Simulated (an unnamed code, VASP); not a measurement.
# One calculation of B2W, two programs

The input INCAR:

```
SYSTEM = B2W
PREC     = Accurate       ! precision mode
ENCUT    = 1000           ! plane-wave cutoff, eV
EDIFF    = 1E-8           ! SCF threshold, eV
ISMEAR   = -1             ! smearing method
SIGMA    = 0.05           ! smearing width, eV
LREAL    = .FALSE.        ! projectors in reciprocal space
LASPH    = .TRUE.         ! aspherical terms in the spheres
NELM     = 120            ! most SCF steps
ALGO     = Normal         ! electronic algorithm
ISIF     = 2              ! what is computed and relaxed
LWAVE    = .FALSE.        ! write WAVECAR
LCHARG   = .FALSE.        ! write CHGCAR
LEFG     = .TRUE.       
NBANDS   = 17             ! bands
GGA_COMPAT= .FALSE.
```

File KPOINTS:

```
Automatic mesh
0
G
  14 14 12
  0 0 0
```

File POSCAR:

```
B2W
1.0
    3.0300347215      0.0000000000      0.0000000000
   -1.5150173608      2.6240870432      0.0000000000
    0.0000000000      0.0000000000      3.0601329648
B W
2 1
Direct
    0.3333333333      0.6666666667      0.5000000000
    0.6666666667      0.3333333333      0.5000000000
    0.0000000000      0.0000000000      0.0000000000
```

Input for the unnamed code:

```yaml
crystal:
  lattice:
    - [3.0300347215, 0.0, 0.0]
    - [-1.5150173608, 2.6240870432, 0.0]
    - [0.0, 0.0, 3.0601329648]
  atoms:
    - { symbol: B, position: [0.3333333333, 0.6666666667, 0.5] }
    - { symbol: B, position: [0.6666666667, 0.3333333333, 0.5] }
    - { symbol: W, position: [0.0, 0.0, 0.0] }
kpoints:
  mp_grid: { grid: [14, 14, 12] }
scf:
  occupations: { method: fermi_dirac, width: 0.05 }
hamiltonian:
  xc: lda
  pseudopotentials: { kind: paw }
output:
  forces: true
  stress: true
  eigenvalues: true
  efg: { contact_densities: true }
  write_density: true
  write_potential: true
  elf: true
  volumetric_format: npy
```

Change from the starting cell: volume scaled by 1.01, PAW files.

Alike in both runs: task electric field gradients; functional LDA; k mesh 14 × 14 × 12; occupations fermi-dirac, width 0.05 eV; no spin polarisation.

```csv
,VASP,unnamed code
version,VASP 6.6.1,unnamed code
potentials or method,"VASP PAW LDA potentials, release 64 (B_h, W_sv)","PAW with the unnamed code's default frozen-core files, scalar-relativistic"
plane-wave cutoff (eV),1000,420
valence electrons in the cell,20,20
```

|  | VASP | unnamed code | unnamed code less VASP |
| --- | --- | --- | --- |
| size of Vzz on the site where it differs most (V/Å²) | 15.6 | 30.4 | +14.79 |

LDA's correlation is that of Perdew and Zunger in VASP and of Perdew and Wang (1992) in the unnamed code.

Neither program's run includes spin-orbit coupling.

Time and hardware:

- unnamed code: 6.8 s of wall time on 1 thread of an Arm Neoverse V1, started by `dft run input.yaml --threads 1 --pin off --max-ram 4096MiB --backend cpu --events-out ev --progress --plain --runs-dir out`.

Each run was timed once on a shared host, so it is rough. A time includes anything else that the run computed. The unnamed code was a development build. These times show the scale of the cost.
